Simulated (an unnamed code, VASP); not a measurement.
**Mg4S in VASP and in the unnamed code**

```
CELL_PARAMETERS angstrom
4.70000 0.00000 0.00000
0.00000 4.70000 0.00000
0.00000 0.00000 4.70000
ATOMIC_POSITIONS crystal
Mg 0.00000 0.50000 0.50000
Mg 0.50000 0.00000 0.50000
Mg 0.50000 0.50000 0.00000
Mg 0.00000 0.00000 0.00000
S 0.50000 0.50000 0.50000
```

Alike in both runs: task relaxation of cell and atoms; functional PBE; k mesh 4 × 4 × 4; occupations gaussian, width 0.2 eV; no spin polarisation.

|  | VASP | unnamed code |
| --- | --- | --- |
| version | VASP 6.6.1 | unnamed code |
| potentials or method | VASP PAW PBE potentials, release 64 (Mg, S), cutoff 600 eV | scalar-relativistic, plane waves, PAW |
| valence electrons in the cell | 14 | 46 |

```tsv
	VASP	unnamed code	unnamed code less VASP
gap on the k mesh at the Fermi level, each at its own relaxed structure (eV)	none	none	-
relaxed volume (Å³/atom)	23.95	23.86	-0.084
relaxed length of the cell vector where the two differ most in proportion (Å)	4.929	4.923	-0.0058
```

A gap of «none» marks a metal or a gap that the smearing closes. VASP's potentials hold 14 valence electrons a cell and the unnamed code's 46, so a difference there can come from the potentials and not from the codes.

Noted on VASP's run: the volume moved by over 15 %.

How long it took:

|  | VASP | unnamed code |
| --- | --- | --- |
| wall time | not given | 15 s |
| run on | 1 core | 1 thread |
| processor | AMD EPYC 9R45 (Zen 5) | AMD EPYC (Zen 3) |
| launch command | `mpirun -np 1 vasp_std > vasp.out` | `dft run input.yaml --threads 1 --pin off --max-ram 2560MiB --backend cpu --events-out ev --progress --plain --runs-dir out` |

Each run was timed once on a host shared with other jobs, which can slow it. The unnamed code's time covers its whole relaxation, of 4 steps. The unnamed code was a development build. These times show the scale of the cost.
